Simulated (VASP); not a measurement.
A run of VASP 6.6.1:

File INCAR:

```
SYSTEM = Fe
ALGO = Normal ; EDIFF = 1E-6
ENCUT = 520 ; GGA = PE
ISIF = 2 ; ISMEAR = -1
ISPIN = 2 ; LASPH = .TRUE.
LCHARG = .FALSE. ; LMAXMIX = 4
LORBIT = 11 ; LREAL = Auto
LWAVE = .FALSE. ; MAGMOM = 2.3 2.3 2.3 2.3 2.3 2.3 2.3 2.3 2.3 2.3 2.3 2.3 2.3 2.3 2.3 2.3
NBANDS = 82 ; NELM = 150
PREC = Accurate ; SIGMA = 0.1
```

The input KPOINTS:

```
k-points
0
G
  2 2 2
  0 0 0
```

The input POSCAR:

```
Fe
1.0
    5.6600000000      0.0000000000      0.0000000000
    0.0000000000      5.6600000000      0.0000000000
    0.0000000000      0.0000000000      5.6600000000
Fe
16
Direct
   -0.0291166078      0.0043639576     -0.0033568905
    0.2583745583      0.2463074205      0.2271201413
   -0.0024911661     -0.0104063604      0.5027031802
    0.2792579505      0.2506007067      0.7317491166
    0.0045053004      0.5109540636      0.0028975265
    0.2501943463      0.7537279152      0.2716784452
   -0.0001590106      0.4995229682      0.5110600707
    0.2391166078      0.7636749117      0.7499823322
    0.4897879859      0.0197879859      0.0125618375
    0.7503710247      0.2586925795      0.2245583039
    0.5004240283     -0.0059717314      0.4994346290
    0.7609893993      0.2335512367      0.7375618375
    0.4966607774      0.4951943463     -0.0065194346
    0.7377031802      0.7469787986      0.2617314488
    0.5027915194      0.4987632509      0.4985512367
    0.7615901060      0.7342932862      0.7783215548
```

Potentials or basis: VASP PAW PBE potentials, release 64 (Fe).

Command:

```console
$ cat potpaw_PBE.64/Fe/POTCAR > POTCAR
$ mpirun -np 1 vasp_std > vasp.out
```

Hardware: 1 thread of Intel(R) Xeon(R) 6975P-C (Granite Rapids), on a shared host.

Q: Estimate the wall time of this run.

A: Wall time 30 min on 1 thread of Intel(R) Xeon(R) 6975P-C (Granite Rapids) (shared host), peak memory 0.45 GiB. Counts: scf iterations 85, k points 8.
